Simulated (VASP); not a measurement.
**MoS2: single point with HSE06**

The system is MoS2, a slab with vacuum.

```xyz
3
Lattice="3.1839 0.0000 0.0000 -1.5919 2.7573 0.0000 0.0000 0.0000 30.5725" Properties=species:S:1:pos:R:3 pbc="T T T"
Mo    0.0000    1.8382    9.0000
S     1.5919    0.9191   10.5524
S     1.5919    0.9191    7.4476
```

```yaml
Program: VASP 6.6.1
Task: single point
Functional: HSE06
Potentials_or_basis: VASP PAW PBE potentials, release 64 (Mo_sv, S)
Cutoff: 520 eV
k_mesh: 6 × 6 × 1
Occupations: gaussian, width 0.01 eV
Spin: no spin polarisation
```

The largest force is 0.343 eV/Å. The band gap on the k mesh is 2.12 eV, direct.

Forces in eV/Å, atoms in the order of the input:
```
Mo   0.000  0.000  0.000
S    0.000  0.000 -0.343
S    0.000  0.000  0.343
```

Levels at points of the mesh, in eV from the valence-band top:
```
           k point  band 11  band 12  band 13  band 14  band 15  band 16
(0.00, 0.00, 0.00)    -1.73    -1.73     0.00     3.51     3.51     3.78
(0.50, 0.00, 0.00)    -2.20    -1.22    -0.78     2.89     3.46     4.78
```

It took 39 min on 1 thread of Intel(R) Xeon(R) Platinum 8259CL CPU @ 2.50GHz (Skylake/Cascade Lake), on a shared host, peak memory 0.51 GiB.

Caveat: the PAW data sets were made with another functional, which shifts forces and pressure a little.
